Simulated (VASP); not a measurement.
The system is CsI.

```
Cs I
1.0
     4.56670    0.00000    0.00000
     0.00000    4.56670    0.00000
     0.00000    0.00000    4.56670
Cs I
1 1
Direct
  0.00000 0.00000 0.00000
  0.50000 0.50000 0.50000
```

Base run:

```yaml
Program: VASP 6.6.1
Functional: PBE
Potentials_or_basis: VASP PAW PBE potentials, release 64 (Cs_sv, I)
Cutoff: 400 eV
k_mesh: 6 × 6 × 6, shifted
Occupations: fermi-dirac, width 0.02 eV
Spin: no spin polarisation
```

Its results: band gap on the k mesh 4.48 eV (least direct gap 4.52 eV); pressure 0.8 GPa.

Problem. The run is repeated on the same cell with these changes: k mesh from 6 × 6 × 6, shifted to 6 × 6 × 6, through Γ. What comes out?

Solution. Band gap on the k mesh 3.88 eV (least direct gap 3.96 eV); pressure 0.8 GPa.

Caveats: spin-orbit coupling is left out, which moves the levels of the heavy elements; a shifted mesh leaves out Γ, where band edges can lie (at least some runs).

A k mesh can miss the band edges.

Of two timed runs behind this (inputs of 2 atoms), the shorter took 11 s of wall time and the longer 22 s, on one MPI rank of AMD EPYC 7R13 (Zen 3). Launch command: `mpirun -np 1 vasp_std > vasp.out`. The hosts were shared with other jobs, which can slow a run.
